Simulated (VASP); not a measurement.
# CoHOs2 (R-3m) in VASP: a series of runs

Runs on CoHOs2. Level: PBE+U. Tasks: single point.

Everything below comes from runs of VASP 6.6.1. Logs are shortened: lines on timing, memory, paths and dates and some standing lists are left out, and cuts for length are marked.

### Step 1. The cell of the first run

The structure is trigonal, space group R-3m (No. 166). The conventional cell has a = 3.136 Å, b = 3.136 Å, c = 14.673 Å, α = 90.00°, β = 90.00°, γ = 120.00°. Co (site symmetry -3m) has 6 Os at 2.09 Å within 2.8 Å. Os (site symmetry 3m) has 1 H at 1.39 Å within 1.9 Å. H (site symmetry -3m) has 2 Os at 1.39 Å within 1.9 Å.

### Step 2. Single point, PBE+U, collinear spin

The input, INCAR:

```
SYSTEM = CoHOs2
ALGO = Normal
EDIFF = 1E-6
ENCUT = 520
GGA = PE
ISIF = 2
ISMEAR = -1
ISPIN = 2
ISYM = 0
LASPH = .TRUE.
LCHARG = .FALSE.
LDAU = .TRUE.
LDAUJ = 0 0 0
LDAUL = 2 2 -1
LDAUPRINT = 1
LDAUTYPE = 2
LDAUU = 2.34 1.79 0
LMAXMIX = 4
LORBIT = 11
LREAL = .FALSE.
LWAVE = .FALSE.
MAGMOM = 0 0.05 0 0
NBANDS = 25
NELM = 150
PREC = Accurate
SIGMA = 0.1
```

The input, KPOINTS:

```
k-points
0
G
  7 7 7
  0 0 0
```

The input, POSCAR:

```
CoHOs2
1.0
    3.1359179500      0.0000000000      0.0000000000
   -1.5679589800      2.7157888000      0.0000000000
   -1.5679589800      0.9052629300      4.8910328100
Co Os H
1 2 1
Direct
    0.0000000000      0.0000000000      0.0000000000
    0.4051000000      0.5949000000      0.2153000000
    0.5949000000      0.4051000000      0.7847000000
    0.5000000000      0.5000000000      0.5000000000
```

Potentials or basis: VASP PAW PBE potentials, release 64 (Co, Os, H).

Command:

```sh
$ cat potpaw_PBE.64/Co/POTCAR potpaw_PBE.64/Os/POTCAR potpaw_PBE.64/H/POTCAR > POTCAR
$ mpirun -np 1 vasp_std > vasp.out
```

OUTCAR:

```text
SYSTEM = CoHOs2
   EDIFF = 1E-6
   ENCUT = 520
   GGA = PE
   ISIF = 2
   ISMEAR = -1
   ISPIN = 2
   ISYM = 0
   LASPH = .TRUE.
   LORBIT = 11
   LREAL = .FALSE.
   NELM = 150
   PREC = Accurate

 ion  position               nearest neighbor table
   1  0.000  0.000  0.000-   3 2.09   2 2.09   3 2.09   2 2.09   3 2.09   2 2.09
   2  0.405  0.595  0.215-   4 1.39   1 2.09   1 2.09   1 2.09   3 2.78   3 2.78   3 2.78   3 2.78

   3  0.595  0.405  0.785-   4 1.39   1 2.09   1 2.09   1 2.09   2 2.78   2 2.78   2 2.78   2 2.78

   4  0.500  0.500  0.500-   2 1.39   3 1.39

IMPORTANT INFORMATION: All symmetrisations will be switched off!
NOSYMM: (Re-)initialisation of all symmetry stuff for point group C_1.

----------------------------------------------------------------------------------------

                                     Primitive cell

  volume of cell :      41.6544

  direct lattice vectors                    reciprocal lattice vectors
     3.135917950  0.000000000  0.000000000     0.318885894  0.184108573  0.068151932
    -1.567958980  2.715788800  0.000000000     0.000000000  0.368217146 -0.068151931
    -1.567958980  0.905262930  4.891032810     0.000000000  0.000000000  0.204455795

  length of vectors
     3.135917950  3.135921582  5.215380934     0.374471449  0.374471030  0.204455795

  position of ions in fractional coordinates (direct lattice)
     0.000000000  0.000000000  0.000000000
     0.405100000  0.594900000  0.215300000
     0.594900000  0.405100000  0.784700000
     0.500000000  0.500000000  0.500000000

  ion indices of the primitive-cell ions
   primitive index   ion index
                 1           1
                 2           2
                 3           3
                 4           4

----------------------------------------------------------------------------------------

 KPOINTS: k-points

Automatic generation of k-mesh.
 Grid dimensions read from file:
 generate k-points for:    7    7    7

 Generating k-lattice:

  Cartesian coordinates                     Fractional coordinates (reciprocal lattice)
     0.045555128  0.026301225  0.009735990     0.142857143  0.000000000  0.000000000
     0.000000000  0.052602449 -0.009735990     0.000000000  0.142857143  0.000000000
     0.000000000  0.000000000  0.029207971     0.000000000  0.000000000  0.142857143

  Length of vectors
     0.053495921  0.053495861  0.029207971

  Shift w.r.t. Gamma in fractional coordinates (k-lattice)
     0.000000000  0.000000000  0.000000000

 Subroutine IBZKPT returns following result:
 ===========================================

 Found    172 irreducible k-points:

 Following reciprocal coordinates:
            Coordinates               Weight
  0.000000  0.000000  0.000000      1.000000
  0.142857 -0.000000 -0.000000      2.000000
  0.000000  0.142857  0.000000      2.000000
 -0.142857  0.142857  0.142857      2.000000
  0.285714 -0.000000  0.000000      2.000000
  0.000000  0.285714  0.000000      2.000000
[... 16 lines left out ...]
  0.428571  0.142857  0.142857      2.000000
  0.142857  0.428571 -0.142857      2.000000
 [... further k-points ...]
   k-points           NKPTS =    172   k-points in BZ     NKDIM =    172   number of bands    NBANDS=     25
   number of dos      NEDOS =    301   number of ions     NIONS =      4
   total plane-waves  NPLWV =  23040
   dimension x,y,z NGX =    24 NGY =   24 NGZ =   40
   dimension x,y,z NGXF=    48 NGYF=   48 NGZF=   80
   ions per type =               1   2   1
   NGX,Y,Z   is equivalent  to a cutoff of  12.72, 12.72, 12.75 a.u.
   NGXF,Y,Z  is equivalent  to a cutoff of  25.45, 25.45, 25.50 a.u.
 SYSTEM =  CoHOs2
   PREC   = accura    normal or accurate (medium, high low for compatibility)
   ISTART =      0    job   : 0-new  1-cont  2-samecut
   ICHARG =      2    charge: 1-file 2-atom 10-const
   ISPIN  =      2    spin polarized calculation?
   LNONCOLLINEAR =      F non collinear calculations
   LSORBIT =      F    spin-orbit coupling
   LASPH  =      T    aspherical Exc in radial PAW
   ENCUT  =  520.0 eV  38.22 Ry    6.18 a.u.   5.83  5.83  9.70*2*pi/ulx,y,z
   NELM   =    150;   NELMIN=  2; NELMDL= -5     # of ELM steps
   EDIFF  = 0.1E-05   stopping-criterion for ELM
   LREAL  =      F    real-space projection
   EDIFFG = 0.1E-04   stopping-criterion for IOM
   NSW    =      0    number of steps for IOM
   IBRION =     -1    ionic relax: 0-MD 1-quasi-New 2-CG
   NFREE  =      0    steps in history (QN), initial steepest desc. (CG)
   ISIF   =      2    stress and relaxation
   ISYM   =      0    0-nonsym 1-usesym 2-fastsym
   POTIM  = 0.5000    time-step for ionic-motion
   TEBEG  =    0.0;   TEEND  =   0.0 temperature during run
   PSTRESS=    0.0 pullay stress
   NELECT =      26.0000    total number of electrons
   NUPDOWN=      -1.0000    fix difference up-down
   EMIN   =  10.00;   EMAX   =-10.00  energy-range for DOS
   EFERMI =   0.00;   METHOD = LEGACY
   ISMEAR =    -1;   SIGMA  =   0.10  broadening in eV -4-tet -1-fermi 0-gaus
   EFERMI_NEDOS =   21; number of points for ismear=-14 and -15
   IALGO  =     38    algorithm
   IMIX   =      4    mixing-type and parameters
     AMIX     =   0.40;   BMIX     =  1.00
     AMIX_MAG =   1.60;   BMIX_MAG =  1.00
  volume/ion in A,a.u.               =      10.41        70.27
  Fermi-wavevector in a.u.,A,eV,Ry     =   1.399090  2.643896 26.632747  1.957452
  Thomas-Fermi vector in A             =   2.522183
   LORBIT       =     11    0 simple, 1 ext, 2 COOP (PROOUT), +10 PAW based schemes
 LDA+U is selected, type is set to LDAUTYPE =  2
   angular momentum for each species LDAUL =     2    2   -1
   U (eV)           for each species LDAUU =   2.3  1.8  0.0
   J (eV)           for each species LDAUJ =   0.0  0.0  0.0
   GGA     = PE    functional components
   LHFCALC =     F    Hartree Fock is set to
   AEXX    =    0.0000 exact exchange contribution
   IVDW    =     0    specifies the selected vdW correction
   LEPSILON=     F    determine dielectric tensor
   LRPA    =     F    only Hartree local field effects (RPA)
 spin polarized calculation
  energy-cutoff  :      520.00
  volume of cell :       41.65
 maximum number of plane-waves:      1131
   NGX = 11   NGY = 11   NGZ = 19

 number of electron      25.9999998 magnetization       0.0010393

atom =   1  type =  1  l = 2

 onsite density matrix

spin component  1

  0.8196 -0.0000 -0.0000  0.0037 -0.0000
 -0.0000  0.7821  0.0000 -0.0000  0.0037
 -0.0000  0.0000  0.8277 -0.0000  0.0000
  0.0037 -0.0000 -0.0000  0.7821 -0.0000
 -0.0000  0.0037  0.0000 -0.0000  0.8196
[... 77 lines left out ...]
  o =  0.6082  v =  0.0001 -0.0000  1.0000  0.0000 -0.0000  0.0000  0.0000  0.0000  0.0000  0.0000      0.0000  0.0000  0.0000  0.0000  0.0000  0.0000  0.0000  0.0000  0.0000  0.0000
  o =  0.6083  v =  0.0000  0.0000  0.0000  0.0000  0.0000 -0.0001  0.0000  1.0000 -0.0000  0.0000      0.0000  0.0000  0.0000  0.0000  0.0000  0.0000  0.0000  0.0000  0.0000  0.0000
  o =  0.6479  v = -0.4411 -0.3702 -0.0000 -0.2064 -0.7911  0.0000  0.0000  0.0000  0.0000  0.0000      0.0000  0.0000  0.0000  0.0000  0.0000  0.0000  0.0000  0.0000  0.0000  0.0000
  o =  0.6479  v =  0.7911 -0.2064 -0.0001  0.3702 -0.4411  0.0000  0.0000  0.0000  0.0000  0.0000      0.0000  0.0000  0.0000  0.0000  0.0000  0.0000  0.0000  0.0000  0.0000  0.0000
  o =  0.6482  v =  0.0000  0.0000  0.0000  0.0000  0.0000 -0.7744  0.2197 -0.0001 -0.3619  0.4701      0.0000  0.0000  0.0000  0.0000  0.0000  0.0000  0.0000  0.0000  0.0000  0.0000
  o =  0.6482  v =  0.0000  0.0000  0.0000  0.0000  0.0000 -0.4701 -0.3619 -0.0000 -0.2197 -0.7745      0.0000  0.0000  0.0000  0.0000  0.0000  0.0000  0.0000  0.0000  0.0000  0.0000
  o =  0.7346  v =  0.1806 -0.8194  0.0000 -0.3858  0.3835  0.0000  0.0000  0.0000  0.0000  0.0000      0.0000  0.0000  0.0000  0.0000  0.0000  0.0000  0.0000  0.0000  0.0000  0.0000
  o =  0.7346  v = -0.3834 -0.3859  0.0000  0.8195  0.1805  0.0000  0.0000  0.0000  0.0000  0.0000      0.0000  0.0000  0.0000  0.0000  0.0000  0.0000  0.0000  0.0000  0.0000  0.0000
  o =  0.7347  v =  0.0000  0.0000  0.0000  0.0000  0.0000 -0.3528 -0.5009 -0.0000  0.7549  0.2341      0.0000  0.0000  0.0000  0.0000  0.0000  0.0000  0.0000  0.0000  0.0000  0.0000
  o =  0.7347  v =  0.0000  0.0000  0.0000  0.0000  0.0000 -0.2341  0.7549 -0.0000  0.5009 -0.3528      0.0000  0.0000  0.0000  0.0000  0.0000  0.0000  0.0000  0.0000  0.0000  0.0000

 number of electron      25.9999998 magnetization      -0.0014486

 Free energy of the ion-electron system (eV)
  ---------------------------------------------------
  ext. energy  EPLUGINS =         0.00000000
  ---------------------------------------------------
  free energy    TOTEN  =       -15.82644295 eV

  energy without entropy =      -15.66060023  energy(sigma->0) =      -15.74352159

 E-fermi :   9.2056     XC(G=0): -13.2297

 val. band max:        9.2000101505   @ k =   0.0000   0.2857  -0.1429
 cond. band min:       9.2125319517   @ k =   0.1429   0.1429   0.4286
 fundamental gap:      0.0125218012
 Fermi energy:         9.2056050091

 spin component 1

 k-point     1 :       0.0000    0.0000    0.0000
  band No.  band energies     occupation
      1      -2.4613      1.00000
      2       1.4838      1.00000
      3       2.1393      1.00000
      4       2.1393      1.00000
      5       2.5168      1.00000
      6       2.7084      1.00000
[... 1337 lines left out ...]
     24      24.7433      0.00000
     25      27.6102      0.00000

 [... further k-points ...]

------------------------ aborting loop because EDIFF is reached ----------------------------------------

  FORCE on cell =-STRESS in cart. coord.  units (eV):
  Direction    XX          YY          ZZ          XY          YZ          ZX
  --------------------------------------------------------------------------------------
  -------------------------------------------------------------------------------------
  Total       26.4065039     26.4063546     39.9514421     -0.0001112     -0.0001574      0.0001429
  in kB     1015.6877833   1015.6820407   1536.6741395     -0.0042765     -0.0060550      0.0054958
  external PRESSURE =    1189.3479878 kB  Pullay stress =       0.0000000 kB

 VOLUME and BASIS-vectors are now :
 -----------------------------------------------------------------------------
  energy-cutoff  :      520.00
  volume of cell :       41.65
      direct lattice vectors                 reciprocal lattice vectors
     3.135917950  0.000000000  0.000000000     0.318885894  0.184108573  0.068151932
    -1.567958980  2.715788800  0.000000000     0.000000000  0.368217146 -0.068151931
    -1.567958980  0.905262930  4.891032810     0.000000000  0.000000000  0.204455795

 POSITION                                       TOTAL-FORCE (eV/Angst)
 -----------------------------------------------------------------------------------
      0.00000      0.00000      0.00000         0.000000     -0.000000      0.000079
     -0.00000      1.81053      1.05304        -0.000013     -0.000029      1.914417
     -0.00000      1.81053      3.83799         0.000013      0.000029     -1.914541
     -0.00000      1.81053      2.44552        -0.000000     -0.000000      0.000045
 -----------------------------------------------------------------------------------
    total drift:                                0.000001      0.000000      0.000218

  FREE ENERGIE OF THE ION-ELECTRON SYSTEM (eV)
  ---------------------------------------------------
  free  energy   TOTEN  =       -15.8264429475 eV

  energy  without entropy=      -15.6606002342  energy(sigma->0) =      -15.74352159

 total charge

# of ion       s       p       d       tot
------------------------------------------
    1        0.815   1.126   8.003   9.944
    2        0.755   0.729   6.661   8.145
    3        0.755   0.729   6.661   8.145
    4        0.775   0.105   0.000   0.880
--------------------------------------------------
tot          3.099   2.689  21.326  27.115

 magnetization (x)

# of ion       s       p       d       tot
------------------------------------------
    1        0.000   0.000  -0.001  -0.001
    2        0.000   0.000  -0.000  -0.000
    3       -0.000   0.000  -0.001  -0.001
    4        0.000  -0.000   0.000  -0.000
--------------------------------------------------
tot          0.000   0.000  -0.002  -0.002
```

Run time: 3.1 min. Hardware: 1 thread of AMD EPYC 9R45 (Zen 5), shared host; peak memory 0.37 GiB.

What came out:

* Free energy: -15.8264 eV
* Pressure: 118.9 GPa
* Largest force: 1.915 eV/Å
* Band gap on the k mesh: zero (filled and empty bands overlap)
* Net moment: 0.00 μB per cell

Forces in eV/Å, atoms in the order of the input:
```
Co   0.000  0.000  0.000
Os   0.000  0.000  1.914
Os   0.000  0.000 -1.915
H    0.000  0.000  0.000
```

Stress tensor (GPa, compression positive):
```
101.57   0.00   0.00
  0.00 101.57   0.00
  0.00   0.00 153.67
```

Eigenvalues of the final occupation matrices:
| site | spin | trace | eigenvalues |
| --- | --- | --- | --- |
| site 1 d | 1 | 4.03 | 0.78 0.78 0.82 0.82 0.83 |
| site 1 d | 2 | 4.03 | 0.78 0.78 0.82 0.82 0.83 |
| site 2 d | 1 | 3.37 | 0.61 0.65 0.65 0.73 0.73 |
| site 2 d | 2 | 3.37 | 0.61 0.65 0.65 0.73 0.73 |
| site 3 d | 1 | 3.37 | 0.61 0.65 0.65 0.73 0.73 |
| site 3 d | 2 | 3.37 | 0.61 0.65 0.65 0.73 0.73 |

Caveat: the stress differs along the axes, from 102 to 154 GPa; spin-orbit coupling is left out, which moves the levels of the heavy elements; the U is typed as a test and isn't derived for this compound; forces of over 1 eV/Å act on the atoms, so gaps and moduli don't describe the material at rest.

### Step 3. Single point, PBE+U, collinear spin, ferromagnetic start

POSCAR is that of step 2.

The input, INCAR.step1:

```
ALGO     = Normal         # electronic algorithm
EDIFF    = 1E-6           # SCF threshold, eV
ENCUT    = 520            # plane-wave cutoff, eV
GGA      = PE             # functional
ISIF     = 2              # what is computed and relaxed
ISMEAR   = -1             # smearing method
ISPIN    = 2              # spin polarisation
ISYM     = 0            
LASPH    = True           # aspherical terms in the spheres
LCHARG   = True           # write CHGCAR
LDAU     = True           # DFT+U
LDAUJ    = 0 0 0        
LDAUL    = 2 2 -1         # shell
LDAUPRINT= 1            
LDAUTYPE = 2            
LDAUU    = 2.34 1.79 0    # U, eV
LMAXMIX  = 4              # l up to which the mixer works
LREAL    = False          # projectors in reciprocal space
LWAVE    = False          # write WAVECAR
MAGMOM   = 3 2 2 0        # initial moments
NBANDS   = 25             # bands
NELM     = 150            # most SCF steps
PREC     = Accurate       # precision mode
SIGMA    = 0.1            # smearing width, eV
```

The input, KPOINTS.step1:

```
k-points
0
Gamma
  7 7 7
```

The input, INCAR.step2:

```
ALGO     = Normal         # electronic algorithm
EDIFF    = 1E-6           # SCF threshold, eV
ENCUT    = 520            # plane-wave cutoff, eV
GGA      = PE             # functional
ICHARG   = 11             # starting density
ISIF     = 2              # what is computed and relaxed
ISMEAR   = -5             # smearing method
ISPIN    = 2              # spin polarisation
ISYM     = 0            
LASPH    = True           # aspherical terms in the spheres
LCHARG   = False          # write CHGCAR
LDAU     = True           # DFT+U
LDAUJ    = 0 0 0        
LDAUL    = 2 2 -1         # shell
LDAUPRINT= 1            
LDAUTYPE = 2            
LDAUU    = 2.34 1.79 0    # U, eV
LMAXMIX  = 4              # l up to which the mixer works
LORBIT   = 11             # projections on sites
LREAL    = False          # projectors in reciprocal space
LWAVE    = False          # write WAVECAR
MAGMOM   = 3 2 2 0        # initial moments
NBANDS   = 25             # bands
NEDOS    = 1001           # points of the DOS
NELM     = 150            # most SCF steps
PREC     = Accurate       # precision mode
SIGMA    = 0.1            # smearing width, eV
```

The input, KPOINTS.step2:

```
k-points
0
Gamma
  11 11 11
```

Potentials or basis: VASP PAW PBE potentials, release 64 (Co, Os, H).

Command:

```sh
$ cat potpaw_PBE.64/Co/POTCAR potpaw_PBE.64/Os/POTCAR potpaw_PBE.64/H/POTCAR > POTCAR
$ cp INCAR.step1 INCAR
$ cp KPOINTS.step1 KPOINTS
$ mpirun -np 1 vasp_std > vasp.out
$ cp INCAR.step2 INCAR
$ cp KPOINTS.step2 KPOINTS
$ mpirun -np 1 vasp_std > vasp.out
```

Run time: 9.2 min. Hardware: 1 thread of Intel Xeon 6975P-C (Granite Rapids), shared host; peak memory 1 GiB.

It converged, with:

- Net moment: 2.96 μB per cell
- Site moments: Co +1.05; Os +1.01; H +0.01 μB

Levels at points of the mesh, in eV from the Fermi level:
Spin up:
```tsv
k point	band 12	band 13	band 14	band 15	band 16	band 17
(0.00, 0.00, 0.00)	-1.73	-0.38	-0.38	1.13	2.12	2.12
```
Spin down:
```
           k point  band 10  band 11  band 12  band 13  band 14  band 15
(0.00, 0.00, 0.00)    -3.41    -0.47    -0.47     1.74     1.74     2.05
```

Eigenvalues of the final occupation matrices:
```csv
site,spin,trace,eigenvalues
site 1 d,1,4.57,0.81 0.81 0.95 1.00 1.00
site 1 d,2,3.49,0.61 0.61 0.71 0.78 0.78
site 2 d,1,3.91,0.73 0.75 0.75 0.84 0.84
site 2 d,2,2.87,0.47 0.47 0.54 0.69 0.69
site 3 d,1,3.91,0.73 0.75 0.75 0.84 0.84
site 3 d,2,2.87,0.47 0.47 0.54 0.69 0.69
```

Caveat: spin-orbit coupling is left out, which moves the levels of the heavy elements; the U is typed as a test and isn't derived for this compound. The state reached can hang on the start; a lower one may exist.
